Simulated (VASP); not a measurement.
Na2ZnSnS4: single point with PBE

Na2ZnSnS4:

```xyz
8
Lattice="4.3273 4.4383 -0.0952 4.4904 -4.5991 0.0088 4.4591 -0.0289 -4.5395" Properties=species:S:1:pos:R:3 pbc="T T T"
Zn    6.6065   -4.6439   -2.1319
Sn    4.4811   -2.1416   -0.0735
Na    8.6784    2.3782   -4.8804
Na    6.6137    0.4539   -2.3831
S    10.9448   -1.1732   -4.4028
S     6.9942   -0.7164   -4.8595
S     4.2474    0.9227   -2.4341
S     9.0648    1.1090   -2.5357
```

| Property | Result |
| --- | --- |
| Program | VASP 6.6.1 |
| Task | single point |
| Functional | PBE |
| Potentials or basis | VASP PAW PBE potentials, release 64 (Zn, Sn_d, Na_pv, S) |
| Cutoff | 400 eV |
| k mesh | 3 × 3 × 3 |
| Occupations | fermi-dirac, width 0.05 eV |
| Spin | no spin polarisation |

```
Pressure               : 6.7 GPa
Largest force          : 4.899 eV/Å
Band gap on the k mesh : 1.35 eV
```

Forces in eV/Å, atoms in the order of the input:
```
Zn  -0.799  1.538 -4.219
Sn  -1.555 -2.015 -0.383
Na   0.702  0.107  0.219
Na   0.554 -0.485  0.150
S    1.103  1.245  0.270
S    0.463 -2.092  4.405
S   -0.720  1.218 -2.097
S    0.252  0.484  1.654
```

Stress tensor (GPa, compression positive):
```
11.25  1.29  1.65
 1.29  3.30 -0.77
 1.65 -0.77  5.55
```

Levels at points of the mesh, in eV from the valence-band top:
```csv
k point,band 29,band 30,band 31,band 32,band 33,band 34,band 35,band 36
"(0.00, 0.00, 0.00)",-1.35,-0.60,-0.39,0.00,1.35,3.30,4.07,4.95
```

It took 52 s on 1 thread of Intel(R) Xeon(R) Processor (Emerald Rapids), on a shared host, peak memory 0.28 GiB.

Caveat: the stress differs along the axes, from 3 to 11 GPa; spin-orbit coupling is left out, which moves the levels of the heavy elements; forces of over 1 eV/Å act on the atoms, so gaps and moduli don't describe the material at rest. A k mesh can miss the band edges.
